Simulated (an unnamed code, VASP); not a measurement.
## One calculation of Ta5N, two programs

```
CELL_PARAMETERS angstrom
3.06922 0.00000 0.00000
-1.53461 2.65802 0.00000
0.00000 0.00000 11.97975
ATOMIC_POSITIONS crystal
Ta 0.66667 0.33333 0.89437
Ta 0.33333 0.66667 0.10563
Ta 0.66667 0.33333 0.30618
Ta 0.33333 0.66667 0.69382
Ta 0.00000 0.00000 0.50000
N 0.00000 0.00000 0.00000
```

Alike in both runs: functional PBE; k mesh 6 × 6 × 2; occupations gaussian, width 0.2 eV; no spin polarisation.

The unnamed code relaxed the structure, and its values are those at the end. VASP's run is a single point on that final structure, the one shown.

|  | VASP | unnamed code |
| --- | --- | --- |
| version | VASP 6.6.1 | unnamed code |
| potentials or method | VASP PAW PBE potentials, release 64 (Ta_pv, N) | scalar-relativistic, plane waves, PAW |
| plane-wave cutoff (eV) | 520 | 420 |
| valence electrons in the cell | 60 | 70 |

The unnamed code gave:

| Property | Result |
| --- | --- |
| gap on the k mesh at the Fermi level (eV) | none |
| pressure (GPa) | 0.1 |
| rms of the force components (eV/Å) | 0.003 |

Task: Which values does VASP return?

Result: gap on the k mesh at the Fermi level (eV): none; pressure (GPa): 0.3; rms of the force components (eV/Å): 0.017.

A gap of «none» marks a metal or a gap that the smearing closes. The functional is the same, so the differences come from potentials, cutoffs and numerics. VASP's potentials hold 60 valence electrons a cell and the unnamed code's 70, so a difference there can come from the potentials and not from the codes.

The k mesh is coarse, so the values compare programs but aren't converged. Neither program's run includes spin-orbit coupling.

Time and hardware:

- unnamed code: 13 s of wall time on 1 thread of an Intel Xeon Platinum 8488C (Sapphire Rapids), started by `dft run input.yaml --threads 1 --pin off --max-ram 2560MiB --backend cpu --events-out ev --progress --plain --runs-dir out`.

Each time is that of a single run on a host shared with other jobs, which can slow it. The unnamed code's time covers its whole relaxation, of 5 steps. The unnamed code was a development build. These times show the scale of the cost.
